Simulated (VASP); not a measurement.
Input of a VASP 6.6.1 run:

The input INCAR:

```
SYSTEM = ZrV3
ALGO     = Normal         ! electronic algorithm
EDIFF    = 1E-6           ! SCF threshold, eV
ENCUT    = 500            ! plane-wave cutoff, eV
GGA      = PE             ! functional
GGA_COMPAT= .FALSE.      
ISIF     = 2              ! what is computed and relaxed
ISMEAR   = 0              ! smearing method
LASPH    = .TRUE.         ! aspherical terms in the spheres
LCHARG   = .FALSE.        ! write CHGCAR
LREAL    = .FALSE.        ! projectors in reciprocal space
LWAVE    = .FALSE.        ! write WAVECAR
NBANDS   = 61             ! bands
NELM     = 120            ! most SCF steps
PREC     = Accurate       ! precision mode
SIGMA    = 0.1            ! smearing width, eV
```

Contents of KPOINTS:

```
k-points
0
G
  12 12 6
  0 0 0
```

The input POSCAR:

```
ZrV3
1.0
    4.6844221950      0.0000000000      0.0000000000
   -2.3422110975      4.0568286229      0.0000000000
    0.0000000000      0.0000000000      7.2513444852
Zr V
2 6
Direct
    0.3333333333      0.6666666667      0.2500000000
    0.6666666667      0.3333333333      0.7500000000
    0.0000000000      0.0000000000      0.2500000000
    0.0000000000      0.0000000000      0.7500000000
    0.3333333333      0.6666666667      0.6029108577
    0.6666666667      0.3333333333      0.1029108577
    0.3333333333      0.6666666667      0.8970891423
    0.6666666667      0.3333333333      0.3970891423
```

Potentials or basis: VASP PAW PBE potentials, release 64 (Zr_sv, V_sv).

Run with:

```bash
$ cat potpaw_PBE.64/Zr_sv/POTCAR potpaw_PBE.64/V_sv/POTCAR > POTCAR
$ mpirun -np 1 vasp_std > vasp.out
```

Question: Predict the pressure.

Answer: 0.1 GPa.

Question: Predict the band gap on the k mesh.

Answer: Zero (bands 51 and 52 overlap by 0.91 eV).

Stress tensor (GPa, compression positive):
```
-0.12  0.00  0.00
 0.00 -0.12  0.00
 0.00  0.00  0.51
```

Cost: the PBE single point behind this (8 atoms in its input) took 25 min on one MPI rank of Intel Xeon 8259CL. The host was shared, so the time is rough.
